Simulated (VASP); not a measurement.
Set up this calculation in VASP 6.6.1, as the native input.

```
Task                   : relaxation of cell and atoms
Functional             : PBEsol
Potentials or basis    : VASP PAW PBE potentials, release 64 (Mg, O)
Cutoff                 : 600 eV
k mesh                 : 12 × 12 × 4
Occupations            : fermi-dirac, width 0.02 eV
Spin                   : no spin polarisation
Dipole correction      : no
Further INCAR settings : ALGO = Normal; EDIFF = 1e-06; IBRION = 2; EDIFFG = -0.005; NSW = 80; ISIF = 3
```

The structure of MgO lies in POSCAR:

```
MgO
1.0
    3.3138559196      0.0000000000      0.0000000000
   -1.6569279599      2.8698834109      0.0000000000
    0.0000000000      0.0000000000      5.1241531402
Mg O
2 2
Direct
    0.3333333333      0.6666666667     -0.0083264846
    0.6666666667      0.3333333333      0.4916735154
    0.3333333333      0.6666666667      0.3833264846
    0.6666666667      0.3333333333      0.8833264846
```

One way to write it, as run:

INCAR

```
PREC = Accurate
ENCUT = 600
EDIFF = 1E-6
ISMEAR = -1
SIGMA = 0.02
LREAL = F
LASPH = T
NELM = 100
ALGO = Normal
ISIF = 3
LWAVE = F
LCHARG = F
GGA = PS
IBRION = 2
NSW = 80
EDIFFG = -0.005
```

KPOINTS

```
Automatic mesh
0
Gamma
  12 12 4
```

Potentials or basis: VASP PAW PBE potentials, release 64 (Mg, O).

The run is started by

```sh
$ cat potpaw_PBE.64/Mg/POTCAR potpaw_PBE.64/O/POTCAR > POTCAR
$ mpirun -np 1 vasp_std > vasp.out
```

Results of the run:

```yaml
Relaxed_volume: 11.81 Å³/atom
Relaxed_cell: a = 3.301 Å, b = 3.301 Å, c = 5.007 Å, α = 90.00°, β = 90.00°, γ = 120.00°
Space_group_after_relaxing_to_0.1_Å: P6_3mc (No. 186)
Energy_gained_by_relaxing: 3.9 meV/atom
Ionic_steps: 10
Pressure_after_relaxing: 0.0 GPa
Band_gap_on_the_k_mesh: 3.37 eV
```

Caveat: the structure was generated, so it needn't be the stable form of MgO; the PAW data sets were made with another functional, which shifts forces and pressure a little.

Run time: 2.4 min on 1 thread of Intel(R) Xeon(R) Platinum 8375C CPU @ 2.90GHz (Ice Lake), with other jobs on the host, peak memory 0.21 GiB.
